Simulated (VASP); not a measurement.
# WSe2 in VASP: single point with LDA

Aim: the single point of WSe2 with LDA.

Everything below comes from runs of VASP 6.6.1. Logs are shortened: lines on timing, memory, paths and dates and some standing lists are left out, and cuts for length are marked.

## 1. The cell of the first run

The cell holds a sheet with vacuum, 6 atoms: a = 3.282 Å, b = 3.282 Å, c = 27.821 Å, α = 90.00°, β = 90.00°, γ = 120.00°.

## 2. Single point, LDA, non-collinear spin, zero start, spin-orbit coupling

INCAR reads:

```
SYSTEM = WSe2
PREC = Accurate ; ENCUT = 520
EDIFF = 1E-6 ; ISMEAR = 0
SIGMA = 0.01 ; LREAL = .FALSE.
LASPH = .TRUE. ; NELM = 150
ALGO = Normal ; ISIF = 2
LWAVE = .FALSE. ; LCHARG = .TRUE.
MAGMOM = 0 0 0 0 0 0 0 0 0 0 0 0 0 0 0 0 0 0 ; LORBIT = 11
LSORBIT = .TRUE. ; GGA_COMPAT = .FALSE.
LORBMOM = .TRUE. ; LMAXMIX = 4
LDIPOL = .TRUE. ; IDIPOL = 3
DIPOL = 0.5 0.5 0.500 ; GGA = CA
LVHAR = .TRUE. ; LVACPOTAV = .TRUE.
NBANDS = 68 ; KPAR = 4
```

KPOINTS reads:

```
regular mesh
0
G
  12 12 1
  0 0 0
```

POSCAR reads:

```
WSe2
1.0
    3.2820000000      0.0000000000      0.0000000000
   -1.6410000000      2.8422953752      0.0000000000
    0.0000000000      0.0000000000     27.8210000000
Se W
4 2
Direct
    0.6666666667      0.3333333333      0.3234966392
    0.6666666667      0.3333333333      0.4435857805
    0.3333333333      0.6666666667      0.5564142195
    0.3333333333      0.6666666667      0.6765033608
    0.3333333333      0.6666666667      0.3835412099
    0.6666666667      0.3333333333      0.6164587901
```

Potentials or basis: VASP PAW LDA potentials, release 64 (Se, W_sv).

Run with:

```bash
cat potpaw_LDA.64/Se/POTCAR potpaw_LDA.64/W_sv/POTCAR > POTCAR
mpirun -np 4 vasp_ncl > vasp.out
```

OUTCAR:

```text
SYSTEM = WSe2
   PREC = Accurate
   ENCUT = 520
   EDIFF = 1E-6
   ISMEAR = 0
   LREAL = .FALSE.
   LASPH = .TRUE.
   NELM = 150
   ISIF = 2
   LORBIT = 11
   LSORBIT = .TRUE.
   GGA = CA

 ion  position               nearest neighbor table
   1  0.667  0.333  0.323-   5 2.53   5 2.53   5 2.53
   2  0.667  0.333  0.444-   5 2.53   5 2.53   5 2.53
   3  0.333  0.667  0.556-   6 2.53   6 2.53   6 2.53
   4  0.333  0.667  0.677-   6 2.53   6 2.53   6 2.53
   5  0.333  0.667  0.384-   2 2.53   2 2.53   2 2.53   1 2.53   1 2.53   1 2.53
   6  0.667  0.333  0.616-   3 2.53   3 2.53   3 2.53   4 2.53   4 2.53   4 2.53

  LATTYP: Found a hexagonal cell.
 ALAT       =     3.2820000000
 C/A-ratio  =     8.4768433882

  Lattice vectors:

 A1 = (   3.2820000000,   0.0000000000,   0.0000000000)
 A2 = (  -1.6410000000,   2.8422953752,   0.0000000000)
 A3 = (   0.0000000000,   0.0000000000,  27.8210000000)

Analysis of symmetry for initial positions (statically):
=====================================================================
 Subroutine PRICEL returns:
 Original cell was already a primitive cell.

 Routine SETGRP: Setting up the symmetry group for a
 hexagonal supercell.

 Subroutine GETGRP returns: Found 12 space group operations
 (whereof 12 operations were pure point group operations)
 out of a pool of 24 trial point group operations.

The static configuration has the point symmetry D_3d.

Analysis of symmetry for dynamics (positions and initial velocities):
=====================================================================
 Subroutine PRICEL returns:
 Original cell was already a primitive cell.

 Routine SETGRP: Setting up the symmetry group for a
 hexagonal supercell.

 Subroutine GETGRP returns: Found 12 space group operations
 (whereof 12 operations were pure point group operations)
 out of a pool of 24 trial point group operations.

The dynamic configuration has the point symmetry D_3d.

Analysis of structural, dynamic, and magnetic symmetry:
=====================================================================
 Subroutine PRICEL returns:
 Original cell was already a primitive cell.

 Routine SETGRP: Setting up the symmetry group for a
 hexagonal supercell.

 Subroutine GETGRP returns: Found 12 space group operations
 (whereof 12 operations were pure point group operations)
 out of a pool of 24 trial point group operations.

The overall configuration has the point symmetry D_3d.

 Subroutine INISYM returns: Found 12 space group operations
 (whereof 12 operations are pure point group operations),
 and found     1 'primitive' translations

----------------------------------------------------------------------------------------

                                     Primitive cell

  volume of cell :     259.5258

  direct lattice vectors                    reciprocal lattice vectors
     3.282000000  0.000000000  0.000000000     0.304692261  0.175914159  0.000000000
    -1.641000000  2.842295375  0.000000000     0.000000000  0.351828318  0.000000000
     0.000000000  0.000000000 27.821000000     0.000000000  0.000000000  0.035944071

  length of vectors
     3.282000000  3.282000000 27.821000000     0.351828318  0.351828318  0.035944071

  position of ions in fractional coordinates (direct lattice)
     0.666666667  0.333333333  0.323496639
     0.666666667  0.333333333  0.443585781
     0.333333333  0.666666667  0.556414219
     0.333333333  0.666666667  0.676503361
     0.333333333  0.666666667  0.383541210
     0.666666667  0.333333333  0.616458790

  ion indices of the primitive-cell ions
   primitive index   ion index
                 1           1
                 2           2
                 3           3
                 4           4
                 5           5
                 6           6

----------------------------------------------------------------------------------------

 KPOINTS: regular mesh

Automatic generation of k-mesh.
 Grid dimensions read from file:
 generate k-points for:   12   12    1

 Generating k-lattice:

  Cartesian coordinates                     Fractional coordinates (reciprocal lattice)
     0.025391022  0.014659513  0.000000000     0.083333333 -0.000000000  0.000000000
     0.000000000  0.029319026  0.000000000     0.000000000  0.083333333  0.000000000
     0.000000000  0.000000000  0.035944071     0.000000000  0.000000000  1.000000000

  Length of vectors
     0.029319026  0.029319026  0.035944071

  Shift w.r.t. Gamma in fractional coordinates (k-lattice)
     0.000000000  0.000000000  0.000000000

 Subroutine IBZKPT returns following result:
[... 77 lines left out ...]
 maximum number of plane-waves:     14124
   NGX = 13   NGY = 13   NGZ =103

 number of electron      52.0000000 magnetization       0.0000000      0.0000000      0.0000000

 number of electron      51.9999987 magnetization       0.0000000     -0.0000000     -0.0000000

 dipolmoment           0.000000      0.000000      0.000000 electrons x Angstroem

 number of electron      51.9999987 magnetization       0.0000000     -0.0000000      0.0000000

 dipolmoment           0.000000      0.000000     -0.000000 electrons x Angstroem

 Free energy of the ion-electron system (eV)
  ---------------------------------------------------
  ext. energy  EPLUGINS =         0.00000000
  ---------------------------------------------------
  free energy    TOTEN  =       -50.01591055 eV

  energy without entropy =      -50.01591055  energy(sigma->0) =      -50.01591055

 E-fermi :   0.2851     XC(G=0):  -5.5219

 val. band max:        0.1356217317   @ k =   0.3333   0.3333   0.0000
 cond. band min:       1.3346058054   @ k =   0.1667   0.1667   0.0000
 fundamental gap:      1.1989840737
 Fermi energy:         0.2850853306

 k-point     1 :       0.0000    0.0000    0.0000
  band No.  band energies     occupation
      1     -73.6406      1.00000
      2     -73.6406      1.00000
      3     -73.6406      1.00000
      4     -73.6406      1.00000
      5     -43.9888      1.00000
      6     -43.9888      1.00000
[... 1262 lines left out ...]
     63       3.6614      0.00000
     64       3.6614      0.00000
 [bands above 64 left out]

------------------------ aborting loop because EDIFF is reached ----------------------------------------

  FORCE on cell =-STRESS in cart. coord.  units (eV):
  Direction    XX          YY          ZZ          XY          YZ          ZX
  --------------------------------------------------------------------------------------
  -------------------------------------------------------------------------------------
  Total       -1.9156690     -1.9156690     -1.3911180      0.0000000      0.0000000     -0.0000000
  in kB      -11.8263449    -11.8263449     -8.5880395      0.0000000      0.0000000     -0.0000000
  external PRESSURE =     -10.7469097 kB  Pullay stress =       0.0000000 kB

 VOLUME and BASIS-vectors are now :
 -----------------------------------------------------------------------------
  energy-cutoff  :      520.00
  volume of cell :      259.53
      direct lattice vectors                 reciprocal lattice vectors
     3.282000000  0.000000000  0.000000000     0.304692261  0.175914159  0.000000000
    -1.641000000  2.842295375  0.000000000     0.000000000  0.351828318  0.000000000
     0.000000000  0.000000000 27.821000000     0.000000000  0.000000000  0.035944071

 POSITION                                       TOTAL-FORCE (eV/Angst)
 -----------------------------------------------------------------------------------
      1.64100      0.94743      9.00000         0.000000     -0.000000      0.209657
      1.64100      0.94743     12.34100         0.000000      0.000000     -0.126903
     -0.00000      1.89486     15.48000        -0.000000      0.000000      0.126903
     -0.00000      1.89486     18.82100        -0.000000      0.000000     -0.209657
     -0.00000      1.89486     10.67050         0.000000     -0.000000     -0.045015
      1.64100      0.94743     17.15050        -0.000000      0.000000      0.045015
 -----------------------------------------------------------------------------------
    total drift:                                0.000000      0.000000      0.000000

  FREE ENERGIE OF THE ION-ELECTRON SYSTEM (eV)
  ---------------------------------------------------
  free  energy   TOTEN  =       -50.0159105519 eV

  energy  without entropy=      -50.0159105519  energy(sigma->0) =      -50.01591055

 vacuum level on the upper side and lower side of the slab         5.294         5.294

 orbital moment (x)

 # of ion     p       d       tot
 ----------------------------------------
  1        -0.000   0.000   0.000
  2         0.000  -0.000   0.000
  3         0.000  -0.000   0.000
  4        -0.000   0.000   0.000
  5        -0.000   0.000   0.000
  6        -0.000  -0.000  -0.000
 ----------------------------------------
            0.000   0.000   0.000

 orbital moment (y)

 # of ion     p       d       tot
 ----------------------------------------
  1         0.000   0.000   0.000
  2         0.000  -0.000   0.000
  3         0.000  -0.000   0.000
  4         0.000   0.000   0.000
  5        -0.000   0.000   0.000
  6        -0.000   0.000   0.000
 ----------------------------------------
            0.000  -0.000   0.000

 orbital moment (z)

 # of ion     p       d       tot
 ----------------------------------------
  1         0.000  -0.000  -0.000
  2         0.000  -0.000  -0.000
  3         0.000  -0.000  -0.000
  4         0.000   0.000   0.000
  5         0.000   0.000   0.000
  6        -0.000   0.000  -0.000
 ----------------------------------------
           -0.000  -0.000  -0.000

 Spin-Orbit-Coupling matrix elements

 Ion:    1  E_soc:     -0.0452745
 l=   1
     0.0000000    -0.0073547    -0.0079783
    -0.0073547     0.0000000    -0.0073547
    -0.0079783    -0.0073547     0.0000000
 l=   2
     0.0000000     0.0000063     0.0000000     0.0000063     0.0000031
     0.0000063     0.0000000     0.0000043     0.0000132     0.0000063
     0.0000000     0.0000043     0.0000000     0.0000043     0.0000000
     0.0000063     0.0000132     0.0000043     0.0000000     0.0000063
     0.0000031     0.0000063     0.0000000     0.0000063     0.0000000
 l=   3
     0.0000000     0.0000000     0.0000000     0.0000000     0.0000000     0.0000000     0.0000000
     0.0000000     0.0000000     0.0000000     0.0000000     0.0000000     0.0000000     0.0000000
     0.0000000     0.0000000     0.0000000     0.0000000     0.0000000     0.0000000     0.0000000
     0.0000000     0.0000000     0.0000000     0.0000000     0.0000000     0.0000000     0.0000000
[... 89 lines left out ...]
 l=   2
     0.0000000    -0.0057833     0.0000000    -0.0057833    -0.0263919
    -0.0057833     0.0000000    -0.0182887    -0.0051168    -0.0057833
     0.0000000    -0.0182887     0.0000000    -0.0182887     0.0000000
    -0.0057833    -0.0051168    -0.0182887     0.0000000    -0.0057833
    -0.0263919    -0.0057833     0.0000000    -0.0057833     0.0000000
 l=   3
     0.0000000     0.0000000     0.0000000     0.0000000     0.0000000     0.0000000     0.0000000
     0.0000000     0.0000000     0.0000000     0.0000000     0.0000000     0.0000000     0.0000000
     0.0000000     0.0000000     0.0000000     0.0000000     0.0000000     0.0000000     0.0000000
     0.0000000     0.0000000     0.0000000     0.0000000     0.0000000     0.0000000     0.0000000
     0.0000000     0.0000000     0.0000000     0.0000000     0.0000000     0.0000000     0.0000000
     0.0000000     0.0000000     0.0000000     0.0000000     0.0000000     0.0000000     0.0000000
     0.0000000     0.0000000     0.0000000     0.0000000     0.0000000     0.0000000     0.0000000

 total charge

# of ion       s       p       d       tot
------------------------------------------
    1        1.478   2.356   0.070   3.904
    2        1.479   2.351   0.072   3.902
    3        1.479   2.351   0.072   3.902
    4        1.478   2.356   0.070   3.904
    5        2.313   6.285   3.434  12.032
    6        2.313   6.285   3.434  12.032
--------------------------------------------------
tot         10.541  21.985   7.152  39.677

 magnetization (x)

# of ion       s       p       d       tot
------------------------------------------
    1       -0.000   0.000  -0.000  -0.000
    2       -0.000   0.000   0.000  -0.000
    3       -0.000  -0.000   0.000  -0.000
    4        0.000   0.000  -0.000  -0.000
    5        0.000  -0.000   0.000  -0.000
    6        0.000   0.000   0.000   0.000
--------------------------------------------------
tot         -0.000  -0.000  -0.000  -0.000

 magnetization (y)

# of ion       s       p       d       tot
------------------------------------------
    1        0.000   0.000   0.000   0.000
    2        0.000   0.000   0.000   0.000
    3        0.000   0.000   0.000   0.000
    4        0.000   0.000   0.000   0.000
    5       -0.000  -0.000   0.000   0.000
    6        0.000   0.000   0.000   0.000
--------------------------------------------------
tot          0.000   0.000   0.000   0.000

 magnetization (z)

# of ion       s       p       d       tot
------------------------------------------
    1        0.000   0.000   0.000   0.000
    2        0.000   0.000   0.000   0.000
    3        0.000   0.000   0.000   0.000
    4        0.000   0.000   0.000   0.000
    5        0.000   0.000   0.000   0.000
    6        0.000   0.000   0.000   0.000
--------------------------------------------------
tot          0.000   0.000   0.000   0.000
```

Wall time 11 min (4 MPI ranks of Oxide Virtual Turin-like, shared host); peak memory 0.97 GiB.

Results:

```yaml
Free_energy: -50.0159 eV
Largest_force: 0.210 eV/Å
Net_moment: 0.00 μB per cell
Valence_electrons_inside_the_program's_atomic_spheres: Se 3.90; W 12.03
```

Forces on the atoms (eV/Å):
```
Se   0.000  0.000  0.210
Se   0.000  0.000 -0.127
Se   0.000  0.000  0.127
Se   0.000  0.000 -0.210
W    0.000  0.000 -0.045
W    0.000  0.000  0.045
```

Moments on the atoms (μB; x, y, z):
```
Se  0.00 0.00 0.00
Se  0.00 0.00 0.00
Se  0.00 0.00 0.00
Se  0.00 0.00 0.00
W   0.00 0.00 0.00
W   0.00 0.00 0.00
```
